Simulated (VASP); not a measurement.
# CrSiS (R3m) in VASP: further runs

Runs on CrSiS. Level: PBE. Tasks: single point, relaxation of cell and atoms.

Everything below comes from runs of VASP 6.6.1. Logs are shortened: lines on timing, memory, paths and dates and some standing lists are left out, and cuts for length are marked.

## 1. The cell of the first run

It takes space group R3m (No. 160, trigonal). Conventional cell: a = 4.293 Å, b = 4.293 Å, c = 8.461 Å, α = 90.00°, β = 90.00°, γ = 120.00°. Cr (site symmetry 3m) has 4 S at 2.39 to 2.52 Å and 4 Si at 2.48 to 2.50 Å within 3.2 Å. Si (site symmetry 3m) has 4 Cr at 2.48 to 2.50 Å and 6 S at 2.59 to 3.22 Å within 3.3 Å. Within 3.3 Å of S (site symmetry 3m) lie 4 Cr at 2.39 to 2.52 Å and 6 Si at 2.59 to 3.22 Å.

The cell was generated, and may not be a known phase.

## 2. Single point, PBE, collinear spin, ferromagnetic start

Contents of INCAR:

```
PREC = Accurate
ENCUT = 520
EDIFF = 1E-6
ISMEAR = 0
SIGMA = 0.15
LREAL = False
LASPH = True
NELM = 150
ALGO = Normal
ISIF = 2
LWAVE = False
LCHARG = False
ISPIN = 2
MAGMOM = 3 0 0
LORBIT = 11
LMAXMIX = 4
GGA = PE
NBANDS = 22
```

Contents of KPOINTS:

```
Automatic mesh
0
Gamma
  4 4 4
```

Contents of POSCAR:

```
CrSiS
1.0
    2.1467023324      1.2393991695      2.8202444549
   -2.1467023324      1.2393991695      2.8202444549
    0.0000000000     -2.4787983389      2.8202444549
Cr Si S
1 1 1
Direct
    0.7747037039      0.7747037039      0.7747037039
    0.0676028329      0.0676028329      0.0676028329
    0.4916534532      0.4916534532      0.4916534532
```

Potentials or basis: VASP PAW PBE potentials, release 64 (Cr_pv, Si, S).

Command:

```
cat potpaw_PBE.64/Cr_pv/POTCAR potpaw_PBE.64/Si/POTCAR potpaw_PBE.64/S/POTCAR > POTCAR
mpirun -np 1 vasp_std > vasp.out
```

OUTCAR:

```text
PREC = Accurate
   ENCUT = 520
   EDIFF = 1E-6
   ISMEAR = 0
   LREAL = False
   LASPH = True
   NELM = 150
   ISIF = 2
   ISPIN = 2
   LORBIT = 11
   GGA = PE

 ion  position               nearest neighbor table
   1  0.775  0.775  0.775-   3 2.39   2 2.48   2 2.50   2 2.50   2 2.50   3 2.52   3 2.52   3 2.52

   2  0.068  0.068  0.068-   1 2.48   1 2.50   1 2.50   1 2.50   3 2.59   3 2.59   3 2.59
   3  0.492  0.492  0.492-   1 2.39   1 2.52   1 2.52   1 2.52   2 2.59   2 2.59   2 2.59

  LATTYP: Found a trigonal (rhomboedric) cell.
 ALAT       =     3.7547596449
 COS(alpha) =     0.3462535119

  Lattice vectors:

 A1 = (   2.1467023324,   1.2393991695,   2.8202444549)
 A2 = (  -2.1467023324,   1.2393991695,   2.8202444549)
 A3 = (   0.0000000000,  -2.4787983389,   2.8202444549)

Analysis of symmetry for initial positions (statically):
=====================================================================
 Subroutine PRICEL returns:
 Original cell was already a primitive cell.

 Routine SETGRP: Setting up the symmetry group for a
 trigonal (rhombohedral) supercell.

 Subroutine GETGRP returns: Found  6 space group operations
 (whereof  6 operations were pure point group operations)
 out of a pool of 12 trial point group operations.

The static configuration has the point symmetry C_3v.

Analysis of symmetry for dynamics (positions and initial velocities):
=====================================================================
 Subroutine PRICEL returns:
 Original cell was already a primitive cell.

 Routine SETGRP: Setting up the symmetry group for a
 trigonal (rhombohedral) supercell.

 Subroutine GETGRP returns: Found  6 space group operations
 (whereof  6 operations were pure point group operations)
 out of a pool of 12 trial point group operations.

The dynamic configuration has the point symmetry C_3v.

Analysis of structural, dynamic, and magnetic symmetry:
=====================================================================
 Subroutine PRICEL returns:
 Original cell was already a primitive cell.

 Routine SETGRP: Setting up the symmetry group for a
 trigonal (rhombohedral) supercell.

 Subroutine GETGRP returns: Found  6 space group operations
 (whereof  6 operations were pure point group operations)
 out of a pool of 12 trial point group operations.

The overall configuration has the point symmetry C_3v.

 Subroutine INISYM returns: Found  6 space group operations
 (whereof  6 operations are pure point group operations),
 and found     1 'primitive' translations

----------------------------------------------------------------------------------------

                                     Primitive cell

  volume of cell :      45.0216

  direct lattice vectors                    reciprocal lattice vectors
     2.146702332  1.239399169  2.820244455     0.232915385  0.134473760  0.118193064
    -2.146702332  1.239399169  2.820244455    -0.232915385  0.134473760  0.118193064
     0.000000000 -2.478798339  2.820244455     0.000000000 -0.268947520  0.118193064

  length of vectors
     3.754759645  3.754759645  3.754759645     0.293772649  0.293772649  0.293772649

  position of ions in fractional coordinates (direct lattice)
     0.774703704  0.774703704  0.774703704
     0.067602833  0.067602833  0.067602833
     0.491653453  0.491653453  0.491653453

  ion indices of the primitive-cell ions
   primitive index   ion index
                 1           1
                 2           2
                 3           3

----------------------------------------------------------------------------------------

 KPOINTS: Automatic mesh

Automatic generation of k-mesh.
 Grid dimensions read from file:
 generate k-points for:    4    4    4

 Generating k-lattice:

  Cartesian coordinates                     Fractional coordinates (reciprocal lattice)
     0.058228846  0.033618440  0.029548266     0.250000000  0.000000000  0.000000000
    -0.058228846  0.033618440  0.029548266     0.000000000  0.250000000  0.000000000
     0.000000000 -0.067236880  0.029548266     0.000000000  0.000000000  0.250000000

  Length of vectors
     0.073443162  0.073443162  0.073443162

  Shift w.r.t. Gamma in fractional coordinates (k-lattice)
     0.000000000  0.000000000  0.000000000

 Subroutine IBZKPT returns following result:
 ===========================================

 Found     13 irreducible k-points:

 Following reciprocal coordinates:
            Coordinates               Weight
  0.000000  0.000000  0.000000      1.000000
  0.250000 -0.000000  0.000000      6.000000
  0.500000 -0.000000  0.000000      3.000000
  0.250000  0.250000  0.000000      6.000000
  0.500000  0.250000  0.000000     12.000000
 -0.250000  0.250000  0.000000      6.000000
  0.500000  0.500000  0.000000      3.000000
  0.250000  0.250000  0.250000      2.000000
  0.500000  0.250000  0.250000      6.000000
 -0.250000  0.250000  0.250000      6.000000
  0.500000  0.500000  0.250000      6.000000
 -0.250000  0.500000  0.250000      6.000000
  0.500000  0.500000  0.500000      1.000000
   k-points           NKPTS =     13   k-points in BZ     NKDIM =     13   number of bands    NBANDS=     22
   number of dos      NEDOS =    301   number of ions     NIONS =      3
   total plane-waves  NPLWV =  21952
   dimension x,y,z NGX =    28 NGY =   28 NGZ =   28
   dimension x,y,z NGXF=    56 NGYF=   56 NGZF=   56
   ions per type =               1   1   1
   NGX,Y,Z   is equivalent  to a cutoff of  12.40, 12.40, 12.40 a.u.
   NGXF,Y,Z  is equivalent  to a cutoff of  24.79, 24.79, 24.79 a.u.
 SYSTEM =  unknown system
   PREC   = accura    normal or accurate (medium, high low for compatibility)
   ISTART =      0    job   : 0-new  1-cont  2-samecut
   ICHARG =      2    charge: 1-file 2-atom 10-const
   ISPIN  =      2    spin polarized calculation?
   LNONCOLLINEAR =      F non collinear calculations
   LSORBIT =      F    spin-orbit coupling
   LASPH  =      T    aspherical Exc in radial PAW
   ENCUT  =  520.0 eV  38.22 Ry    6.18 a.u.   6.98  6.98  6.98*2*pi/ulx,y,z
   NELM   =    150;   NELMIN=  2; NELMDL= -5     # of ELM steps
   EDIFF  = 0.1E-05   stopping-criterion for ELM
   LREAL  =      F    real-space projection
   EDIFFG = 0.1E-04   stopping-criterion for IOM
   NSW    =      0    number of steps for IOM
   IBRION =     -1    ionic relax: 0-MD 1-quasi-New 2-CG
   NFREE  =      0    steps in history (QN), initial steepest desc. (CG)
   ISIF   =      2    stress and relaxation
   ISYM   =      2    0-nonsym 1-usesym 2-fastsym
   POTIM  = 0.5000    time-step for ionic-motion
   TEBEG  =    0.0;   TEEND  =   0.0 temperature during run
   PSTRESS=    0.0 pullay stress
   NELECT =      22.0000    total number of electrons
   NUPDOWN=      -1.0000    fix difference up-down
   EMIN   =  10.00;   EMAX   =-10.00  energy-range for DOS
   EFERMI =   0.00;   METHOD = LEGACY
   ISMEAR =     0;   SIGMA  =   0.15  broadening in eV -4-tet -1-fermi 0-gaus
   EFERMI_NEDOS =   21; number of points for ismear=-14 and -15
   IALGO  =     38    algorithm
   IMIX   =      4    mixing-type and parameters
     AMIX     =   0.40;   BMIX     =  1.00
     AMIX_MAG =   1.60;   BMIX_MAG =  1.00
  volume/ion in A,a.u.               =      15.01       101.27
  Fermi-wavevector in a.u.,A,eV,Ry     =   1.289462  2.436731 22.622591  1.662714
  Thomas-Fermi vector in A             =   2.421354
   LORBIT       =     11    0 simple, 1 ext, 2 COOP (PROOUT), +10 PAW based schemes
   GGA     = PE    functional components
   LHFCALC =     F    Hartree Fock is set to
   AEXX    =    0.0000 exact exchange contribution
   IVDW    =     0    specifies the selected vdW correction
   LEPSILON=     F    determine dielectric tensor
   LRPA    =     F    only Hartree local field effects (RPA)
 spin polarized calculation
 Gauss-broadening in eV      SIGMA  =   0.15
  energy-cutoff  :      520.00
  volume of cell :       45.02
 maximum number of plane-waves:      1225
   NGX = 13   NGY = 13   NGZ = 13

 number of electron      21.9999999 magnetization       1.8700227

 Free energy of the ion-electron system (eV)
  ---------------------------------------------------
  ext. energy  EPLUGINS =         0.00000000
  ---------------------------------------------------
  free energy    TOTEN  =       -18.54621624 eV

  energy without entropy =      -18.52594897  energy(sigma->0) =      -18.53608261

 E-fermi :   8.3636     XC(G=0): -11.3456

 val. band max:        8.2728952763   @ k =  -0.2500   0.2500   0.0000
 cond. band min:       8.4127372385   @ k =   0.5000   0.2500   0.2500
 fundamental gap:      0.1398419622
 Fermi energy:         8.3636279701

 spin component 1

 k-point     1 :       0.0000    0.0000    0.0000
  band No.  band energies     occupation
      1     -35.1660      1.00000
      2     -34.9660      1.00000
      3     -34.9660      1.00000
      4      -6.6830      1.00000
      5       2.9734      1.00000
      6       3.0934      1.00000
[... 298 lines left out ...]
      5       0.8634      1.00000
      6       3.0229      1.00000
[... 14 lines left out ...]
     21      20.5397      0.00000
     22      21.2430      0.00000
 Fermi energy:         8.3636279701

 spin component 2

 k-point     1 :       0.0000    0.0000    0.0000
  band No.  band energies     occupation
      1     -33.1175      1.00000
      2     -33.1175      1.00000
      3     -33.0522      1.00000
      4      -6.6977      1.00000
      5       2.8941      1.00000
      6       3.3085      1.00000
[... 299 lines left out ...]
      6       3.2010      1.00000
[... 14 lines left out ...]
     21      20.6324      0.00000
     22      21.4203      0.00000

------------------------ aborting loop because EDIFF is reached ----------------------------------------

  FORCE on cell =-STRESS in cart. coord.  units (eV):
  Direction    XX          YY          ZZ          XY          YZ          ZX
  --------------------------------------------------------------------------------------
  -------------------------------------------------------------------------------------
  Total       -0.0147470     -0.0147470     -0.0826972      0.0000000     -0.0000000      0.0000000
  in kB       -0.5248002     -0.5248002     -2.9429336      0.0000000     -0.0000000      0.0000000
  external PRESSURE =      -1.3308446 kB  Pullay stress =       0.0000000 kB

 VOLUME and BASIS-vectors are now :
 -----------------------------------------------------------------------------
  energy-cutoff  :      520.00
  volume of cell :       45.02
      direct lattice vectors                 reciprocal lattice vectors
     2.146702332  1.239399169  2.820244455     0.232915385  0.134473760  0.118193064
    -2.146702332  1.239399169  2.820244455    -0.232915385  0.134473760  0.118193064
     0.000000000 -2.478798339  2.820244455     0.000000000 -0.268947520  0.118193064

 POSITION                                       TOTAL-FORCE (eV/Angst)
 -----------------------------------------------------------------------------------
      0.00000      0.00000      6.55456         0.000000      0.000000      0.064440
      0.00000      0.00000      0.57197         0.000000     -0.000000     -0.019458
      0.00000      0.00000      4.15975         0.000000     -0.000000     -0.044982
 -----------------------------------------------------------------------------------
    total drift:                               -0.000000      0.000000      0.000258

  FREE ENERGIE OF THE ION-ELECTRON SYSTEM (eV)
  ---------------------------------------------------
  free  energy   TOTEN  =       -18.5462162420 eV

  energy  without entropy=      -18.5259489739  energy(sigma->0) =      -18.53608261

 total charge

# of ion       s       p       d       tot
------------------------------------------
    1        0.299   6.280   4.268  10.847
    2        0.834   0.789   0.000   1.623
    3        1.363   2.245   0.000   3.608
--------------------------------------------------
tot          2.497   9.313   4.268  16.078

 magnetization (x)

# of ion       s       p       d       tot
------------------------------------------
    1        0.022   0.023   1.903   1.947
    2       -0.022  -0.061   0.000  -0.083
    3       -0.006  -0.045   0.000  -0.051
--------------------------------------------------
tot         -0.006  -0.084   1.903   1.813
```

It took 28 s on 1 thread of Oxide Virtual Turin-like, shared host; peak memory 0.15 GiB.

Results:

| Quantity | Value |
| --- | --- |
| Free energy | -18.5462 eV |
| Pressure | -0.1 GPa |
| Largest force | 0.064 eV/Å |
| Net moment | 1.87 μB per cell |
| Site moments | Cr +1.95; Si -0.08; S -0.05 μB |
| Valence electrons inside the program's atomic spheres | Cr 10.85; Si 1.62; S 3.61 |

Forces in eV/Å, atoms in the order of the input:
```
Cr   0.000  0.000  0.064
Si   0.000  0.000 -0.019
S    0.000  0.000 -0.045
```

Stress tensor (GPa, compression positive):
```
-0.05  0.00  0.00
 0.00 -0.05  0.00
 0.00  0.00 -0.29
```

Levels at points of the mesh, in eV from the Fermi level:
Spin up:
```csv
k point,band 9,band 10,band 11,band 12,band 13,band 14,band 15,band 16
"(0.00, 0.00, 0.00)",-1.22,-1.22,0.65,0.83,0.83,2.68,2.68,4.06
"(0.50, 0.00, 0.00)",-2.15,-1.15,-0.93,-0.34,0.85,2.11,3.71,4.56
"(0.50, 0.50, 0.00)",-1.68,-1.26,-0.62,-0.54,1.08,2.84,4.17,5.75
"(0.50, 0.50, 0.50)",-1.67,-1.41,-1.41,-0.61,-0.61,2.36,2.36,2.65
```
Spin down:
```
           k point  band 6  band 7  band 8  band 9  band 10  band 11  band 12  band 13  band 14  band 15
(0.00, 0.00, 0.00)   -5.06   -5.06   -3.43    0.71     0.71     1.07     1.37     1.37     3.46     3.46
(0.50, 0.00, 0.00)   -4.24   -3.74   -2.19   -1.27    -0.59     0.31     1.29     1.76     2.82     4.24
(0.50, 0.50, 0.00)   -5.97   -5.72   -3.61   -1.01    -0.16     1.02     1.76     2.32     3.55     4.32
(0.50, 0.50, 0.50)   -5.16   -5.16   -3.38   -1.16    -1.13    -1.13     1.54     1.54     3.48     3.58
```

Caveat: the k points lie up to 0.46 Å⁻¹ apart; a cell with one magnetic atom can't hold antiferromagnetic order, which such compounds often take. With open d or f shells a metallic result of PBE can be an artefact of self-interaction; +U or a hybrid may open a gap.

## 3. Relaxation of cell and atoms, PBE, collinear spin, ferromagnetic start

This run uses another cell than the first one, of 20.73 Å³/atom.

Contents of INCAR:

```
ALGO = Normal ; EDIFF = 1E-6
EDIFFG = -0.08 ; ENCUT = 600
GGA = PE ; IBRION = 2
ISIF = 3 ; ISMEAR = 0
ISPIN = 2 ; LASPH = True
LCHARG = False ; LMAXMIX = 4
LORBIT = 11 ; LREAL = False
LWAVE = False ; MAGMOM = 3 0 0
NELM = 150 ; NSW = 36
PREC = Accurate ; SIGMA = 0.15
```

Contents of KPOINTS:

```
k-points
0
Gamma
  4 4 4
```

Contents of POSCAR:

```
CrSiS
1.0
    2.1849693400      1.2614926400      3.7601619200
   -2.1849693400      1.2614926400      3.7601619200
    0.0000000000     -2.5229852800      3.7601619200
Cr Si S
1 1 1
Direct
    0.7402311800      0.7402311800      0.7402311800
    0.1003605500      0.1003605500      0.1003605500
    0.4933682600      0.4933682600      0.4933682600
```

Potentials or basis: VASP PAW PBE potentials, release 64 (Cr_pv, Si, S).

Command:

```
cat potpaw_PBE.64/Cr_pv/POTCAR potpaw_PBE.64/Si/POTCAR potpaw_PBE.64/S/POTCAR > POTCAR
mpirun -np 1 vasp_std > vasp.out
```

It took 15 min on 1 thread of Oxide Virtual Turin-like, shared host; peak memory 0.25 GiB.

It converged, with:

| Item | Value |
| --- | --- |
| Free energy | -18.5492 eV |
| Relaxed volume | 14.97 Å³/atom |
| Relaxed cell | a = 3.747 Å, b = 3.747 Å, c = 3.747 Å, α = 69.99°, β = 69.99°, γ = 69.99° |
| Space group after relaxing (to 0.1 Å) | R3m (No. 160) |
| Energy gained by relaxing | 429.2 meV/atom |
| Ionic steps | 18 |
| Pressure after relaxing | -0.1 GPa |
| Largest force after relaxing | 0.073 eV/Å |
| Net moment | 1.86 μB per cell |
| Site moments | Cr +1.94; Si -0.08; S -0.05 μB |
| Valence electrons inside the program's atomic spheres | Cr 10.85; Si 1.62; S 3.61 |

Forces in eV/Å, atoms in the order of the input:
```
Cr   0.000  0.000  0.073
Si   0.000  0.000 -0.053
S    0.000  0.000 -0.019
```

Stress tensor (GPa, compression positive):
```
-0.11  0.00  0.00
 0.00 -0.11  0.00
 0.00  0.00  0.04
```

Step by step:
| step | energy change (eV) | largest force (eV/Å) | pressure (GPa) | volume (Å³) |
| --- | --- | --- | --- | --- |
| 1 | 0.0000 | 0.4024 | -6.45 | 62.19 |
| 2 | -0.2537 | 0.5366 | -2.66 | 54.97 |
| 3 | -0.3149 | 0.8407 | 8.76 | 46.22 |
| 4 | -0.3474 | 0.7146 | 0.53 | 50.59 |
| 5 | -0.3550 | 0.7757 | 4.22 | 48.36 |
| 6 | -0.4702 | 0.8105 | 6.97 | 46.25 |
| 7 | -0.5124 | 1.3127 | 10.28 | 44.48 |
| 8 | -0.7297 | 1.8758 | 5.02 | 45.56 |
| 9 | -0.8215 | 2.6115 | -0.64 | 47.11 |
| 10 | -1.0132 | 1.7373 | -4.46 | 48.03 |
| 11 | -1.1087 | 0.7616 | -7.10 | 49.14 |
| 12 | -1.2458 | 0.3149 | -3.69 | 46.47 |
| 13 | -1.2807 | 0.1134 | 0.08 | 44.61 |
| 14 | -1.2807 | 0.1244 | 0.27 | 44.52 |
| 15 | -1.2828 | 0.1302 | 0.20 | 44.60 |
| 16 | -1.2844 | 0.1615 | 0.00 | 44.75 |
| 17 | -1.2862 | 0.1202 | -0.05 | 44.81 |
| 18 | -1.2875 | 0.0725 | -0.06 | 44.91 |

Final structure:
```
CELL_PARAMETERS angstrom
2.14882 1.24062 2.80772
-2.14882 1.24062 2.80772
0.00000 -2.48124 2.80772
ATOMIC_POSITIONS crystal
Cr 0.77438 0.77438 0.77438
Si 0.06898 0.06898 0.06898
S 0.49061 0.49061 0.49061
```

Levels at points of the mesh, in eV from the Fermi level:
Spin up:
```
           k point  band 8  band 9  band 10  band 11  band 12  band 13  band 14  band 15  band 16  band 17
(0.00, 0.00, 0.00)   -3.73   -1.22    -1.22     0.64     0.82     0.82     2.65     2.65     4.03     5.61
(0.50, 0.00, 0.00)   -2.64   -2.15    -1.17    -0.93    -0.33     0.86     2.12     3.77     4.60     5.96
(0.50, 0.50, 0.00)   -3.70   -1.69    -1.27    -0.61    -0.54     1.07     2.80     4.16     5.77     6.78
(0.50, 0.50, 0.50)   -3.39   -1.66    -1.42    -1.42    -0.61    -0.61     2.34     2.34     2.66     6.86
```
Spin down:
```
           k point  band 6  band 7  band 8  band 9  band 10  band 11  band 12  band 13  band 14  band 15
(0.00, 0.00, 0.00)   -5.07   -5.07   -3.41    0.70     0.70     1.07     1.35     1.35     3.43     3.43
(0.50, 0.00, 0.00)   -4.26   -3.73   -2.22   -1.26    -0.59     0.27     1.31     1.78     2.81     4.27
(0.50, 0.50, 0.00)   -5.95   -5.76   -3.59   -1.03    -0.17     1.03     1.76     2.29     3.50     4.32
(0.50, 0.50, 0.50)   -5.20   -5.20   -3.47   -1.15    -1.15    -1.15     1.54     1.54     3.48     3.55
```

Caveat: the k points lie up to 0.46 Å⁻¹ apart in the final cell; the volume moved by over 15 % at a fixed basis, so the end points are rough; a cell with one magnetic atom can't hold antiferromagnetic order, which such compounds often take; the relaxation stopped at a loose force limit of 0.08 eV/Å, so its end isn't a converged minimum. With open d or f shells a metallic result of PBE can be an artefact of self-interaction; +U or a hybrid may open a gap.
